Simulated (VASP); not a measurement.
# MoSeS in VASP: single point with PBEsol+D3(BJ)

Aim: the single point of MoSeS with PBEsol+D3(BJ).

Everything below comes from runs of VASP 6.6.1. Logs are shortened: lines on timing, memory, paths and dates and some standing lists are left out, and cuts for length are marked.

## 1. The cell of the first run

The cell holds a slab with vacuum, 3 atoms: a = 3.225 Å, b = 3.225 Å, c = 24.520 Å, α = 90.00°, β = 90.00°, γ = 120.00°.

## 2. Single point, PBEsol+D3(BJ)

Contents of INCAR:

```
SYSTEM = MoSeS
ALGO = Normal
DIPOL = 0.5 0.5 0.615
EDIFF = 1E-6
ENCUT = 400
GGA = PS
GGA_COMPAT = .False.
IDIPOL = 3
ISIF = 2
ISMEAR = 0
IVDW = 12
LASPH = .True.
LCHARG = .False.
LDIPOL = .True.
LREAL = .False.
LWAVE = .False.
NBANDS = 20
NELM = 120
NELMDL = -8
PREC = Accurate
SIGMA = 0.04
```

Contents of KPOINTS:

```
k-points
0
Gamma
  12 12 1
  0 0 0
```

Contents of POSCAR:

```
MoSeS
1.0
    3.2249215718      0.0000000000      0.0000000000
   -1.6124607859      2.7928640064      0.0000000000
    0.0000000000      0.0000000000     24.5200000000
S Mo Se
1 1 1
Direct
    0.0000000000      0.0000000000      0.5507246365
    0.3333333333      0.6666666667      0.6120104177
    0.0000000000      0.0000000000      0.6808530815
```

Potentials or basis: VASP PAW PBE potentials, release 64 (S, Mo_sv, Se).

Command:

```sh
$ cat potpaw_PBE.64/S/POTCAR potpaw_PBE.64/Mo_sv/POTCAR potpaw_PBE.64/Se/POTCAR > POTCAR
$ mpirun -np 1 vasp_std > vasp.out
```

OUTCAR:

```text
SYSTEM = MoSeS
   EDIFF = 1E-6
   ENCUT = 400
   GGA = PS
   ISIF = 2
   ISMEAR = 0
   IVDW = 12
   LASPH = .True.
   LREAL = .False.
   NELM = 120
   NELMDL = -8
   PREC = Accurate
 IVDW          = 12

 ion  position               nearest neighbor table
   1  0.000  0.000  0.551-   2 2.39   2 2.39   2 2.39
   2  0.333  0.667  0.612-   1 2.39   1 2.39   1 2.39   3 2.51   3 2.51   3 2.51
   3  0.000  0.000  0.681-   2 2.51   2 2.51   2 2.51

  LATTYP: Found a hexagonal cell.
 ALAT       =     3.2249215718
 C/A-ratio  =     7.6032856781

  Lattice vectors:

 A1 = (   3.2249215718,   0.0000000000,   0.0000000000)
 A2 = (  -1.6124607859,   2.7928640064,   0.0000000000)
 A3 = (   0.0000000000,   0.0000000000,  24.5200000000)

Analysis of symmetry for initial positions (statically):
=====================================================================
 Subroutine PRICEL returns:
 Original cell was already a primitive cell.

 Routine SETGRP: Setting up the symmetry group for a
 hexagonal supercell.

 Subroutine GETGRP returns: Found  6 space group operations
 (whereof  6 operations were pure point group operations)
 out of a pool of 24 trial point group operations.

The static configuration has the point symmetry C_3v.

Analysis of symmetry for dynamics (positions and initial velocities):
=====================================================================
 Subroutine PRICEL returns:
 Original cell was already a primitive cell.

 Routine SETGRP: Setting up the symmetry group for a
 hexagonal supercell.

 Subroutine GETGRP returns: Found  6 space group operations
 (whereof  6 operations were pure point group operations)
 out of a pool of 24 trial point group operations.

The dynamic configuration has the point symmetry C_3v.

 Subroutine INISYM returns: Found  6 space group operations
 (whereof  6 operations are pure point group operations),
 and found     1 'primitive' translations

----------------------------------------------------------------------------------------

                                     Primitive cell

  volume of cell :     220.8459

  direct lattice vectors                    reciprocal lattice vectors
     3.224921572  0.000000000  0.000000000     0.310085060  0.179027693  0.000000000
    -1.612460786  2.792864006  0.000000000     0.000000000  0.358055386  0.000000000
     0.000000000  0.000000000 24.520000000     0.000000000  0.000000000  0.040783034

  length of vectors
     3.224921572  3.224921572 24.520000000     0.358055386  0.358055386  0.040783034

  position of ions in fractional coordinates (direct lattice)
     0.000000000  0.000000000  0.550724637
     0.333333333  0.666666667  0.612010418
     0.000000000  0.000000000  0.680853081

  ion indices of the primitive-cell ions
   primitive index   ion index
                 1           1
                 2           2
                 3           3

----------------------------------------------------------------------------------------

 KPOINTS: k-points

Automatic generation of k-mesh.
 Grid dimensions read from file:
 generate k-points for:   12   12    1

 Generating k-lattice:

  Cartesian coordinates                     Fractional coordinates (reciprocal lattice)
     0.025840422  0.014918974  0.000000000     0.083333333 -0.000000000  0.000000000
     0.000000000  0.029837949  0.000000000     0.000000000  0.083333333  0.000000000
     0.000000000  0.000000000  0.040783034     0.000000000  0.000000000  1.000000000

  Length of vectors
     0.029837949  0.029837949  0.040783034

  Shift w.r.t. Gamma in fractional coordinates (k-lattice)
     0.000000000  0.000000000  0.000000000

 Subroutine IBZKPT returns following result:
 ===========================================

 Found     19 irreducible k-points:

 Following reciprocal coordinates:
            Coordinates               Weight
  0.000000  0.000000  0.000000      1.000000
  0.083333 -0.000000  0.000000      6.000000
  0.166667  0.000000  0.000000      6.000000
  0.250000 -0.000000  0.000000      6.000000
  0.333333 -0.000000  0.000000      6.000000
  0.416667  0.000000  0.000000      6.000000
[... 11 lines left out ...]
  0.333333  0.250000  0.000000     12.000000
  0.333333  0.333333  0.000000      2.000000
   k-points           NKPTS =     19   k-points in BZ     NKDIM =     19   number of bands    NBANDS=     20
   number of dos      NEDOS =    301   number of ions     NIONS =      3
   total plane-waves  NPLWV =  92160
   dimension x,y,z NGX =    24 NGY =   24 NGZ =  160
   dimension x,y,z NGXF=    48 NGYF=   48 NGZF=  320
   ions per type =               1   1   1
   NGX,Y,Z   is equivalent  to a cutoff of  12.37, 12.37, 10.85 a.u.
   NGXF,Y,Z  is equivalent  to a cutoff of  24.74, 24.74, 21.70 a.u.
 SYSTEM =  MoSeS
   PREC   = accura    normal or accurate (medium, high low for compatibility)
   ISTART =      0    job   : 0-new  1-cont  2-samecut
   ICHARG =      2    charge: 1-file 2-atom 10-const
   ISPIN  =      1    spin polarized calculation?
   LNONCOLLINEAR =      F non collinear calculations
   LSORBIT =      F    spin-orbit coupling
   LASPH  =      T    aspherical Exc in radial PAW
   ENCUT  =  400.0 eV  29.40 Ry    5.42 a.u.   5.26  5.26 39.99*2*pi/ulx,y,z
   NELM   =    120;   NELMIN=  2; NELMDL= -8     # of ELM steps
   EDIFF  = 0.1E-05   stopping-criterion for ELM
   LREAL  =      F    real-space projection
   EDIFFG = 0.1E-04   stopping-criterion for IOM
   NSW    =      0    number of steps for IOM
   IBRION =     -1    ionic relax: 0-MD 1-quasi-New 2-CG
   NFREE  =      0    steps in history (QN), initial steepest desc. (CG)
   ISIF   =      2    stress and relaxation
   ISYM   =      2    0-nonsym 1-usesym 2-fastsym
   POTIM  = 0.5000    time-step for ionic-motion
   TEBEG  =    0.0;   TEEND  =   0.0 temperature during run
   PSTRESS=    0.0 pullay stress
   NELECT =      26.0000    total number of electrons
   NUPDOWN=      -1.0000    fix difference up-down
   EMIN   =  10.00;   EMAX   =-10.00  energy-range for DOS
   EFERMI =   0.00;   METHOD = LEGACY
   ISMEAR =     0;   SIGMA  =   0.04  broadening in eV -4-tet -1-fermi 0-gaus
   EFERMI_NEDOS =   21; number of points for ismear=-14 and -15
   IALGO  =     38    algorithm
   IMIX   =      4    mixing-type and parameters
     AMIX     =   0.40;   BMIX     =  1.00
     AMIX_MAG =   1.60;   BMIX_MAG =  1.00
  volume/ion in A,a.u.               =      73.62       496.78
  Fermi-wavevector in a.u.,A,eV,Ry     =   0.802360  1.516241  8.759188  0.643782
  Thomas-Fermi vector in A             =   1.910023
   LORBIT       =      0    0 simple, 1 ext, 2 COOP (PROOUT), +10 PAW based schemes
   GGA     = PS    functional components
   LHFCALC =     F    Hartree Fock is set to
   AEXX    =    0.0000 exact exchange contribution
   IVDW    =    12    specifies the selected vdW correction
   LEPSILON=     F    determine dielectric tensor
   LRPA    =     F    only Hartree local field effects (RPA)
 non-spin polarized calculation
 Gauss-broadening in eV      SIGMA  =   0.04
  energy-cutoff  :      400.00
  volume of cell :      220.85
 maximum number of plane-waves:      4032
 NGX is ok and might be reduce to    24
   NGX = 11   NGY = 11   NGZ = 79

 dipolmoment           0.000000      0.000000      0.000017 electrons x Angstroem

 number of electron      26.0000002 magnetization

 dipolmoment           0.000000      0.000000     -0.035269 electrons x Angstroem

 Free energy of the ion-electron system (eV)
  ---------------------------------------------------
  ext. energy  EPLUGINS =         0.00000000
  ---------------------------------------------------
  free energy    TOTEN  =       -22.47480708 eV

  energy without entropy =      -22.47480708  energy(sigma->0) =      -22.47480708

 E-fermi :  -2.2051     XC(G=0):  -3.2156

 val. band max:       -2.5632283204   @ k =   0.0000   0.0000   0.0000
 cond. band min:      -1.0120287593   @ k =   0.3333   0.3333   0.0000
 fundamental gap:      1.5511995611
 Fermi energy:        -2.2051467853

 k-point     1 :       0.0000    0.0000    0.0000
  band No.  band energies     occupation
      1     -63.2785      2.00000
      2     -37.4848      2.00000
      3     -37.2703      2.00000
      4     -37.2703      2.00000
      5     -16.9285      2.00000
      6     -15.5401      2.00000
[... 12 lines left out ...]
     19       3.0537      0.00000
     20       3.1074      0.00000

 k-point     2 :       0.0833   -0.0000    0.0000
  band No.  band energies     occupation
      1     -63.2763      2.00000
      2     -37.4802      2.00000
      3     -37.2936      2.00000
      4     -37.2756      2.00000
      5     -16.8266      2.00000
      6     -15.4918      2.00000
[... 12 lines left out ...]
     19       3.2415      0.00000
     20       3.2526      0.00000

 k-point     3 :       0.1667    0.0000    0.0000
  band No.  band energies     occupation
      1     -63.2704      2.00000
      2     -37.4675      2.00000
      3     -37.3559      2.00000
      4     -37.2900      2.00000
      5     -16.5353      2.00000
      6     -15.3547      2.00000
[... 12 lines left out ...]
     19       3.6357      0.00000
     20       3.6699      0.00000

 k-point     4 :       0.2500   -0.0000    0.0000
  band No.  band energies     occupation
      1     -63.2623      2.00000
      2     -37.4503      2.00000
      3     -37.4397      2.00000
      4     -37.3094      2.00000
      5     -16.1000      2.00000
      6     -15.1532      2.00000
[... 314 lines left out ...]
 k-point    18 :       0.3333    0.2500    0.0000
  band No.  band energies     occupation
      1     -63.2431      2.00000
      2     -37.5476      2.00000
      3     -37.4441      2.00000
      4     -37.4089      2.00000
      5     -14.8273      2.00000
      6     -14.5503      2.00000
[... 12 lines left out ...]
     19       5.3273      0.00000
     20       6.4745      0.00000

 k-point    19 :       0.3333    0.3333    0.0000
  band No.  band energies     occupation
      1     -63.2420      2.00000
      2     -37.5236      2.00000
      3     -37.4823      2.00000
      4     -37.4066      2.00000
      5     -14.7470      2.00000
      6     -14.5042      2.00000
[... 12 lines left out ...]
     19       4.6143      0.00000
     20       6.8569      0.00000

------------------------ aborting loop because EDIFF is reached ----------------------------------------

 vacuum level on the upper side and lower side of the slab       (xc-potential included)        -0.353         0.338

 Edisp (eV)   -0.78830

 E8    (eV) :    -0.5279

  FORCE on cell =-STRESS in cart. coord.  units (eV):
  Direction    XX          YY          ZZ          XY          YZ          ZX
  --------------------------------------------------------------------------------------
  -------------------------------------------------------------------------------------
  Total      -1.28296    -1.28296     0.24226     0.00000     0.00000     0.00000
  in kB      -9.30751    -9.30751     1.75753     0.00000     0.00000     0.00000
  external pressure =       -5.62 kB  Pullay stress =        0.00 kB

 VOLUME and BASIS-vectors are now :
 -----------------------------------------------------------------------------
  energy-cutoff  :      400.00
  volume of cell :      220.85
      direct lattice vectors                 reciprocal lattice vectors
     3.224921572  0.000000000  0.000000000     0.310085060  0.179027693  0.000000000
    -1.612460786  2.792864006  0.000000000     0.000000000  0.358055386  0.000000000
     0.000000000  0.000000000 24.520000000     0.000000000  0.000000000  0.040783034

 POSITION                                       TOTAL-FORCE (eV/Angst)
 -----------------------------------------------------------------------------------
      0.00000      0.00000     13.50377         0.000000     -0.000000     -0.198390
     -0.00000      1.86191     15.00650         0.000000      0.000000      0.162178
      0.00000      0.00000     16.69452        -0.000000      0.000000      0.036212
 -----------------------------------------------------------------------------------
    total drift:                                0.000000      0.000000      0.000099

  FREE ENERGIE OF THE ION-ELECTRON SYSTEM (eV)
  ---------------------------------------------------
  free  energy   TOTEN  =       -23.2631043748 eV

  energy  without entropy=      -23.2631043748  energy(sigma->0) =      -23.26310437

 vacuum level on the upper side and lower side of the slab         2.732         3.441
```

Wall time 4.1 min (1 thread of Intel Xeon 8259CL, shared host); peak memory 0.3 GiB.

Results:

```yaml
Free_energy: -23.2631 eV
Largest_force: 0.198 eV/Å
Band_gap_on_the_k_mesh: 1.55 eV (least direct gap 1.62 eV)
Dispersion_energy_per_atom: -0.263 eV
```

Forces on the atoms (eV/Å):
```
S    0.000  0.000 -0.198
Mo   0.000  0.000  0.162
Se   0.000  0.000  0.036
```

Caveat: the PAW data sets were made with another functional, which shifts forces and pressure a little.
